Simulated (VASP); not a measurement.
Set up this calculation in VASP 6.6.1, as the native input.

- Task: single point
- Functional: PBE
- Potentials or basis: VASP PAW PBE potentials, release 64 (Y_sv, N)
- Cutoff: 520 eV
- k mesh: 9 × 9 × 6
- Occupations: gaussian, width 0.02 eV
- Spin: no spin polarisation
- Dipole correction: no
- Further INCAR settings: ALGO = Normal; EDIFF = 1e-06; NBANDS = 24

The structure of YN lies in POSCAR:

```
YN
1.0
    4.0276082457      0.0000000000      0.0000000000
   -2.0138041229      3.4880110573      0.0000000000
    0.0000000000      0.0000000000      4.9160989799
Y N
2 2
Direct
    0.3333333333      0.6666666667      0.7500000000
    0.6666666667      0.3333333333      0.2500000000
    0.3333333333      0.6666666667      0.2500000000
    0.6666666667      0.3333333333      0.7500000000
```

The input as run:

INCAR

```
SYSTEM = YN
  ALGO = Normal
  EDIFF = 1E-6
  ENCUT = 520
  GGA = PE
  ISIF = 2
  ISMEAR = 0
  LASPH = .TRUE.
  LCHARG = .FALSE.
  LREAL = .FALSE.
  LWAVE = .FALSE.
  NBANDS = 24
  NELM = 100
  PREC = Accurate
  SIGMA = 0.02
```

KPOINTS

```
k-points
0
G
  9 9 6
  0 0 0
```

Potentials or basis: VASP PAW PBE potentials, release 64 (Y_sv, N).

Command:

```console
$ cat potpaw_PBE.64/Y_sv/POTCAR potpaw_PBE.64/N/POTCAR > POTCAR
$ mpirun -np 1 vasp_std > vasp.out
```

Results of the run:

```yaml
Pressure: -0.2 GPa
Band_gap_on_the_k_mesh: 0.73 eV, indirect (least direct gap 0.99 eV)
```

Wall time 61 s on 1 thread of Intel(R) Xeon(R) Platinum 8559C (Emerald Rapids), with other jobs on the host, peak memory 0.24 GiB.
